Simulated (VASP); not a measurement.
# HC18F in VASP: a series of runs

The runs below take HC18F through single point, with PBE+D3(BJ).

Everything below comes from runs of VASP 6.6.1. Logs are shortened: lines on timing, memory, paths and dates and some standing lists are left out, and cuts for length are marked.

**1. The cell of the first run**

The cell holds a slab with vacuum, 20 atoms: a = 7.398 Å, b = 7.398 Å, c = 13.000 Å, α = 90.00°, β = 90.00°, γ = 120.00°.

**2. Single point, PBE+D3(BJ)**

Input file INCAR:

```
SYSTEM = HC18F
  ALGO = Normal
  EDIFF = 1E-6
  ENCUT = 1010
  GGA = PE
  GGA_COMPAT = .False.
  ISIF = 2
  ISMEAR = 0
  IVDW = 12
  LASPH = .True.
  LCHARG = .True.
  LELF = .True.
  LREAL = Auto
  LVHAR = .True.
  LWAVE = .False.
  NBANDS = 56
  NELM = 120
  NELMDL = -8
  PREC = Accurate
  SIGMA = 0.02
```

Input file KPOINTS:

```
k-points
0
Gamma
  2 2 1
  0 0 0
```

Input file POSCAR:

```
HC18F
1.0
    7.3980000272     -0.0000000157      0.0000000000
   -3.6990000272      6.4068559843      0.0000000000
    0.0000000000      0.0000000000     13.0000000000
C F H
18 1 1
Direct
    0.0123004868      0.0016023239      0.0726221327
    0.2333474278      0.1152443960      0.0755390742
    0.0123004868      0.3440314962      0.0726221327
    0.2333474278      0.4514363651      0.0755390742
    0.0140844662      0.6737088998      0.0833435812
    0.2338803041      0.7836068187      0.0847660944
    0.3448634802      0.0066604144      0.0830617050
    0.5659447021      0.1203189628      0.0856971027
    0.3445207366      0.3389270350      0.0737485204
    0.5647964519      0.4490648926      0.0743401204
    0.3448634802      0.6715363991      0.0830617050
    0.5659447021      0.7789590726      0.0856971027
    0.6831622763      0.0082478048      0.1076755772
    0.8937051774      0.1135192554      0.0549093229
    0.6758186708      0.3367364972      0.0781097793
    0.9029934481      0.4507982069      0.0796643434
    0.6758186708      0.6724155069      0.0781097793
    0.9029934481      0.7855285745      0.0796643434
    0.7202110820      0.0267722077      0.2180301756
    0.8528808340      0.0931070837     -0.0285093070
```

Potentials or basis: VASP PAW PBE potentials, release 64 (C_h, F_h, H_h).

On the command line:

```
$ cat potpaw_PBE.64/C_h/POTCAR potpaw_PBE.64/F_h/POTCAR potpaw_PBE.64/H_h/POTCAR > POTCAR
$ mpirun -np 1 vasp_std > vasp.out
```

OUTCAR:

```text
SYSTEM = HC18F
   EDIFF = 1E-6
   ENCUT = 1010
   GGA = PE
   ISIF = 2
   ISMEAR = 0
   IVDW = 12
   LASPH = .True.
   LREAL = Auto
   NELM = 120
   NELMDL = -8
   PREC = Accurate
 IVDW          = 12

 ion  position               nearest neighbor table
   1  0.012  0.002  0.073-  18 1.39   2 1.42  14 1.49
   2  0.233  0.115  0.076-   7 1.41   1 1.42   9 1.43
   3  0.012  0.344  0.073-  16 1.39   4 1.42  14 1.49
   4  0.233  0.451  0.076-  11 1.41   3 1.42   9 1.43
   5  0.014  0.674  0.083-   6 1.41  18 1.43  16 1.43
   6  0.234  0.784  0.085-   5 1.41   7 1.43  11 1.43
   7  0.345  0.007  0.083-   2 1.41   8 1.42   6 1.43
   8  0.566  0.120  0.086-  15 1.39   7 1.42  13 1.50
   9  0.345  0.339  0.074-  10 1.41   4 1.43   2 1.43
  10  0.565  0.449  0.074-   9 1.41  17 1.43  15 1.43
  11  0.345  0.672  0.083-   4 1.41  12 1.42   6 1.43
  12  0.566  0.779  0.086-  17 1.39  11 1.42  13 1.50
  13  0.683  0.008  0.108-  19 1.45  12 1.50   8 1.50  14 1.51
  14  0.894  0.114  0.055-  20 1.12   3 1.49   1 1.49  13 1.51
  15  0.676  0.337  0.078-   8 1.39  10 1.43  16 1.46
  16  0.903  0.451  0.080-   3 1.39   5 1.43  15 1.46
  17  0.676  0.672  0.078-  12 1.39  10 1.43  18 1.46
  18  0.903  0.786  0.080-   1 1.39   5 1.43  17 1.46
  19  0.720  0.027  0.218-  13 1.45
  20  0.853  0.093  0.971-  14 1.12

  LATTYP: Found a hexagonal cell.
 ALAT       =     7.3980000272
 C/A-ratio  =     1.7572316778

  Lattice vectors:

 A1 = (   7.3980000272,  -0.0000000157,   0.0000000000)
 A2 = (  -3.6990000272,   6.4068559843,   0.0000000000)
 A3 = (   0.0000000000,   0.0000000000,  13.0000000000)

Analysis of symmetry for initial positions (statically):
=====================================================================
 Subroutine PRICEL returns:
 Original cell was already a primitive cell.

 Routine SETGRP: Setting up the symmetry group for a
 hexagonal supercell.

 Subroutine GETGRP returns: Found  2 space group operations
 (whereof  1 operations were pure point group operations)
 out of a pool of 24 trial point group operations.

The static configuration has the point symmetry C_1 .
 The point group associated with its full space group is C_1h.

Analysis of symmetry for dynamics (positions and initial velocities):
=====================================================================
 Subroutine PRICEL returns:
 Original cell was already a primitive cell.

 Routine SETGRP: Setting up the symmetry group for a
 hexagonal supercell.

 Subroutine GETGRP returns: Found  2 space group operations
 (whereof  1 operations were pure point group operations)
 out of a pool of 24 trial point group operations.

The dynamic configuration has the point symmetry C_1 .
 The point group associated with its full space group is C_1h.

 Subroutine INISYM returns: Found  2 space group operations
 (whereof  1 operations are pure point group operations),
 and found     1 'primitive' translations

----------------------------------------------------------------------------------------

                                     Primitive cell

  volume of cell :     616.1730

  direct lattice vectors                    reciprocal lattice vectors
     7.398000027 -0.000000016  0.000000000     0.135171668  0.078041399  0.000000000
    -3.699000027  6.406855984  0.000000000     0.000000000  0.156082797  0.000000000
     0.000000000  0.000000000 13.000000000     0.000000000  0.000000000  0.076923077

  length of vectors
     7.398000027  7.398000054 13.000000000     0.156082797  0.156082797  0.076923077

  position of ions in fractional coordinates (direct lattice)
     0.012300487  0.001602324  0.072622133
     0.233347428  0.115244396  0.075539074
     0.012300487  0.344031496  0.072622133
     0.233347428  0.451436365  0.075539074
     0.014084466  0.673708900  0.083343581
     0.233880304  0.783606819  0.084766094
[... 12 lines left out ...]
     0.720211082  0.026772208  0.218030176
     0.852880834  0.093107084  0.971490693

  ion indices of the primitive-cell ions
   primitive index   ion index
                 1           1
                 2           2
                 3           3
                 4           4
                 5           5
                 6           6
[... 12 lines left out ...]
                19          19
                20          20

----------------------------------------------------------------------------------------

 KPOINTS: k-points

Automatic generation of k-mesh.
 Grid dimensions read from file:
 generate k-points for:    2    2    1

 Generating k-lattice:

  Cartesian coordinates                     Fractional coordinates (reciprocal lattice)
     0.067585834  0.039020699  0.000000000     0.500000000  0.000000000  0.000000000
     0.000000000  0.078041398  0.000000000     0.000000000  0.500000000  0.000000000
     0.000000000  0.000000000  0.076923077     0.000000000  0.000000000  1.000000000

  Length of vectors
     0.078041399  0.078041398  0.076923077

  Shift w.r.t. Gamma in fractional coordinates (k-lattice)
     0.000000000  0.000000000  0.000000000

 Subroutine IBZKPT returns following result:
 ===========================================

 Found      3 irreducible k-points:

 Following reciprocal coordinates:
            Coordinates               Weight
  0.000000  0.000000  0.000000      1.000000
  0.500000  0.000000  0.000000      1.000000
  0.000000  0.500000  0.000000      2.000000
   k-points           NKPTS =      3   k-points in BZ     NKDIM =      3   number of bands    NBANDS=     56
   number of dos      NEDOS =    301   number of ions     NIONS =     20
   total plane-waves  NPLWV = 896000
   dimension x,y,z NGX =    80 NGY =   80 NGZ =  140
   dimension x,y,z NGXF=   160 NGYF=  160 NGZF=  280
   ions per type =              18   1   1
   NGX,Y,Z   is equivalent  to a cutoff of  17.98, 17.98, 17.90 a.u.
   NGXF,Y,Z  is equivalent  to a cutoff of  35.95, 35.95, 35.81 a.u.
 SYSTEM =  HC18F
   PREC   = accura    normal or accurate (medium, high low for compatibility)
   ISTART =      0    job   : 0-new  1-cont  2-samecut
   ICHARG =      2    charge: 1-file 2-atom 10-const
   ISPIN  =      1    spin polarized calculation?
   LNONCOLLINEAR =      F non collinear calculations
   LSORBIT =      F    spin-orbit coupling
   LASPH  =      T    aspherical Exc in radial PAW
   ENCUT  = 1010.0 eV  74.23 Ry    8.62 a.u.  19.17 19.17 33.69*2*pi/ulx,y,z
   NELM   =    120;   NELMIN=  2; NELMDL= -8     # of ELM steps
   EDIFF  = 0.1E-05   stopping-criterion for ELM
   LREAL  =      T    real-space projection
   EDIFFG = 0.1E-04   stopping-criterion for IOM
   NSW    =      0    number of steps for IOM
   IBRION =     -1    ionic relax: 0-MD 1-quasi-New 2-CG
   NFREE  =      0    steps in history (QN), initial steepest desc. (CG)
   ISIF   =      2    stress and relaxation
   ISYM   =      2    0-nonsym 1-usesym 2-fastsym
   POTIM  = 0.5000    time-step for ionic-motion
   TEBEG  =    0.0;   TEEND  =   0.0 temperature during run
   PSTRESS=    0.0 pullay stress
   NELECT =      80.0000    total number of electrons
   NUPDOWN=      -1.0000    fix difference up-down
   EMIN   =  10.00;   EMAX   =-10.00  energy-range for DOS
   EFERMI =   0.00;   METHOD = LEGACY
   ISMEAR =     0;   SIGMA  =   0.02  broadening in eV -4-tet -1-fermi 0-gaus
   EFERMI_NEDOS =   21; number of points for ismear=-14 and -15
   IALGO  =     38    algorithm
   IMIX   =      4    mixing-type and parameters
     AMIX     =   0.40;   BMIX     =  1.00
     AMIX_MAG =   1.60;   BMIX_MAG =  1.00
  volume/ion in A,a.u.               =      30.81       207.91
  Fermi-wavevector in a.u.,A,eV,Ry     =   0.828967  1.566521  9.349739  0.687186
  Thomas-Fermi vector in A             =   1.941434
   LORBIT       =      0    0 simple, 1 ext, 2 COOP (PROOUT), +10 PAW based schemes
   GGA     = PE    functional components
   LHFCALC =     F    Hartree Fock is set to
   AEXX    =    0.0000 exact exchange contribution
   IVDW    =    12    specifies the selected vdW correction
   LEPSILON=     F    determine dielectric tensor
   LRPA    =     F    only Hartree local field effects (RPA)
 non-spin polarized calculation
 Gauss-broadening in eV      SIGMA  =   0.02
  energy-cutoff  :     1010.00
  volume of cell :      616.17
 maximum number of plane-waves:     44914
 NGX is ok and might be reduce to    80

 number of electron      80.0000001 magnetization

 Free energy of the ion-electron system (eV)
  ---------------------------------------------------
  ext. energy  EPLUGINS =         0.00000000
  ---------------------------------------------------
  free energy    TOTEN  =      -172.18325104 eV

  energy without entropy =     -172.18325104  energy(sigma->0) =     -172.18325104

 E-fermi :  -1.7856     XC(G=0):  -3.5552

 val. band max:       -1.8849642611   @ k =   0.0000   0.0000   0.0000
 cond. band min:      -1.5241209873   @ k =   0.0000   0.0000   0.0000
 fundamental gap:      0.3608432738
 Fermi energy:        -1.7856440431

 k-point     1 :       0.0000    0.0000    0.0000
  band No.  band energies     occupation
      1     -26.9009      2.00000
      2     -21.2223      2.00000
      3     -18.8025      2.00000
      4     -18.7891      2.00000
      5     -18.7256      2.00000
      6     -18.6972      2.00000
[... 44 lines left out ...]
     51       4.3348      0.00000
     52       4.7123      0.00000

 k-point     2 :       0.5000    0.0000    0.0000
  band No.  band energies     occupation
      1     -26.9007      2.00000
      2     -20.6469      2.00000
      3     -20.5171      2.00000
      4     -19.3937      2.00000
      5     -19.2205      2.00000
      6     -16.9801      2.00000
[... 44 lines left out ...]
     51       4.1567      0.00000
     52       4.2834      0.00000

 k-point     3 :       0.0000    0.5000    0.0000
  band No.  band energies     occupation
      1     -26.9007      2.00000
      2     -20.6309      2.00000
      3     -20.5367      2.00000
      4     -19.3748      2.00000
      5     -19.2371      2.00000
      6     -16.9811      2.00000
[... 44 lines left out ...]
     51       4.1548      0.00000
     52       4.2041      0.00000
 [bands above 52 left out]

------------------------ aborting loop because EDIFF is reached ----------------------------------------

 Edisp (eV)   -1.69713

 E8    (eV) :    -0.5220

  FORCE on cell =-STRESS in cart. coord.  units (eV):
  Direction    XX          YY          ZZ          XY          YZ          ZX
  --------------------------------------------------------------------------------------
  -------------------------------------------------------------------------------------
  Total       1.90061     1.27219    -0.02508     0.54423     0.00336     0.00582
  in kB       4.94197     3.30795    -0.06522     1.41510     0.00874     0.01513
  external pressure =        2.73 kB  Pullay stress =        0.00 kB

 VOLUME and BASIS-vectors are now :
 -----------------------------------------------------------------------------
  energy-cutoff  :     1010.00
  volume of cell :      616.17
      direct lattice vectors                 reciprocal lattice vectors
     7.398000027 -0.000000016  0.000000000     0.135171668  0.078041399  0.000000000
    -3.699000027  6.406855984  0.000000000     0.000000000  0.156082797  0.000000000
     0.000000000  0.000000000 13.000000000     0.000000000  0.000000000  0.076923077

 POSITION                                       TOTAL-FORCE (eV/Angst)
 -----------------------------------------------------------------------------------
      0.08507      0.01027      0.94409         0.004586      0.001052     -0.000777
      1.30002      0.73835      0.98201        -0.002759     -0.001239     -0.000382
     -1.18157      2.20416      0.94409         0.003204      0.003445     -0.000777
      0.05644      2.89229      0.98201        -0.002452     -0.001770     -0.000382
     -2.38785      4.31636      1.08347        -0.000018     -0.000010     -0.000796
     -1.16832      5.02046      1.10196         0.000291      0.000168     -0.004449
[... 12 lines left out ...]
      5.22909      0.17153      2.83439         0.005206      0.003006      0.062736
      5.96521      0.59652     12.62938        -0.004671     -0.002697     -0.014857
 -----------------------------------------------------------------------------------
    total drift:                                0.000927      0.000619     -0.000149

  FREE ENERGIE OF THE ION-ELECTRON SYSTEM (eV)
  ---------------------------------------------------
  free  energy   TOTEN  =      -173.8803821385 eV

  energy  without entropy=     -173.8803821385  energy(sigma->0) =     -173.88038214
```

Wall time 10 min (1 thread of Intel Xeon Platinum 8559C (Emerald Rapids), shared host); peak memory 1.6 GiB.

Results:

```
Free energy                : -173.8804 eV
Largest force              : 0.063 eV/Å
Band gap on the k mesh     : 0.36 eV
Dispersion energy per atom : -0.085 eV
```

Forces in eV/Å, atoms in the order of the input:
```
C    0.005  0.001 -0.001
C   -0.003 -0.001  0.000
C    0.003  0.003 -0.001
C   -0.002 -0.002  0.000
C    0.000  0.000 -0.001
C    0.000  0.000 -0.004
C   -0.001 -0.001  0.002
C   -0.006  0.000 -0.009
C    0.004  0.002  0.002
C   -0.002 -0.001  0.004
C   -0.001 -0.001  0.002
C   -0.003 -0.006 -0.009
C   -0.009 -0.005 -0.035
C    0.013  0.008  0.006
C    0.001  0.003 -0.005
C   -0.004  0.003  0.002
C    0.003  0.000 -0.005
C    0.000 -0.004  0.002
F    0.005  0.003  0.063
H   -0.005 -0.003 -0.015
```

Caveat: the k points lie up to 0.49 Å⁻¹ apart; there is no dipole correction, which matters where the two faces differ.

**3. Single point, PBE+D3(BJ)**

Input file INCAR:

```
ALGO = Normal
EDIFF = 1E-6
ENCUT = 1010
GGA = PE
GGA_COMPAT = F
ISIF = 2
ISMEAR = 0
IVDW = 12
LASPH = T
LCHARG = F
LREAL = Auto
LWAVE = F
NBANDS = 56
NELM = 120
NELMDL = -8
PREC = Accurate
SIGMA = 0.02
```

Input file KPOINTS:

```
k-points
0
Gamma
  2 2 1
```

Input file POSCAR:

```
HC18F
1.0
    7.3980000000      0.0000000000      0.0000000000
   -3.6990000000      6.4068560000      0.0000000000
    0.0000000000      0.0000000000     13.0000000000
C F H
18 1 1
Direct
   -0.0134309203     -0.0069232085      0.0728245385
    0.2082944018      0.1025239212      0.0727752308
   -0.0134717924      0.3269488186      0.0726126154
    0.2082580753      0.4358665155      0.0726062308
   -0.0135537718      0.6599367927      0.0726704615
    0.2080760699      0.7690542756      0.0727365385
    0.3196379879     -0.0068762276      0.0727667692
    0.5413905357      0.1024839641      0.0727703077
    0.3197743692      0.3266352482      0.0727107692
    0.5414200305      0.4357649056      0.0727370000
    0.3196590710      0.6599491233      0.0726613077
    0.5412948041      0.7689991784      0.0726292308
    0.6526468830     -0.0069189943      0.0727590000
    0.8747544189      0.1024728822      0.0730364615
    0.6530052148      0.3266449254      0.0727443077
    0.8747600868      0.4358935178      0.0726301538
    0.6529865182      0.6598481377      0.0726000000
    0.8748154707      0.7689172349      0.0726574615
    0.8659839057      0.0728399390      0.3131970769
    0.8690746582      0.0762277161      0.2409518462
```

Potentials or basis: VASP PAW PBE potentials, release 64 (C_h, F_h, H_h).

On the command line:

```
$ cat potpaw_PBE.64/C_h/POTCAR potpaw_PBE.64/F_h/POTCAR potpaw_PBE.64/H_h/POTCAR > POTCAR
$ mpirun -np 1 vasp_std > vasp.out
```

Wall time 15 min (1 thread of Intel Xeon Platinum 8559C (Emerald Rapids), shared host); peak memory 1.7 GiB.

The run converged. Its results:

| Property | Result |
| --- | --- |
| Free energy | -175.6268 eV |
| Largest force | 0.028 eV/Å |
| Band gap on the k mesh | 0.13 eV |
| Dispersion energy per atom | -0.085 eV |

Forces on the atoms (eV/Å):
```
C   -0.003  0.002  0.000
C    0.002 -0.001  0.000
C   -0.001  0.001  0.001
C    0.002 -0.001  0.000
C   -0.002  0.001  0.000
C    0.002  0.000  0.000
C   -0.003  0.000 -0.001
C    0.001  0.000 -0.001
C   -0.003  0.001  0.000
C    0.001  0.000  0.000
C   -0.002 -0.001  0.000
C    0.003 -0.001 -0.001
C    0.000  0.000 -0.001
C    0.003 -0.002 -0.002
C   -0.002  0.000  0.000
C    0.003 -0.001  0.002
C   -0.003  0.002  0.000
C    0.002  0.000  0.000
F   -0.001  0.002 -0.026
H    0.000 -0.001  0.028
```

Levels at points of the mesh, in eV from the valence-band top:
```csv
k point,band 38,band 39,band 40,band 41,band 42,band 43
"(0.00, 0.00, 0.00)",-2.81,-0.04,0.00,0.13,0.16,3.48
"(0.50, 0.00, 0.00)",-2.56,-2.53,-2.27,1.70,2.46,2.52
"(0.00, 0.50, 0.00)",-2.57,-2.54,-2.37,1.88,2.49,2.55
"(0.50, 0.50, 0.00)",-2.57,-2.54,-2.22,1.63,2.49,2.55
```

Caveat: the k points lie up to 0.49 Å⁻¹ apart; there is no dipole correction, which matters where the two faces differ.
